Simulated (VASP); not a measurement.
Crystal: Co.

```
Co
1.0
     0.00000    2.46263    2.46263
     2.46263    0.00000    2.46263
     2.46263    2.46263    0.00000
Co
2
Direct
  0.12500 0.12500 0.12500
  0.87500 0.87500 0.87500
```

Base run:

```yaml
Program: VASP 6.6.1
Functional: PBE
Potentials_or_basis: VASP PAW PBE potentials, release 64 (Co)
Cutoff: 520 eV
k_mesh: 11 × 11 × 11
Occupations: fermi-dirac, width 0.1 eV
Spin: no spin polarisation
```

Its results: band gap on the k mesh zero (band 9 reaches 6.71 eV, above the bottom of band 10 at 6.03 eV); pressure -0.9 GPa.

**Question.** The run is repeated on the same cell with these changes: potentials or basis from VASP PAW PBE potentials, release 64 (Co) to VASP PAW PBE potentials, release 64 (Co_sv); cutoff from 520 eV to 600 eV; further incar settings from ALGO = Normal; EDIFF = 1e-06; NBANDS = 16 to ALGO = Normal; EDIFF = 1e-06; NBANDS = 24; valence electrons from 18 to 34. What comes out?

**Answer.** Band gap on the k mesh zero (band 17 reaches 8.00 eV, above the bottom of band 18 at 7.31 eV); pressure -2.5 GPa.

Caveats: the run has no spin polarisation.

Timing: of two timed runs behind this (PBE single point; inputs of 2 atoms), the shorter took 16 s of wall time and the longer 28 s, on one MPI rank of Intel Xeon 6975P-C or Intel Xeon Platinum 8559C (Emerald Rapids). Launch command: `mpirun -np 1 vasp_std > vasp.out`. The hosts were shared with other jobs, which can slow a run.
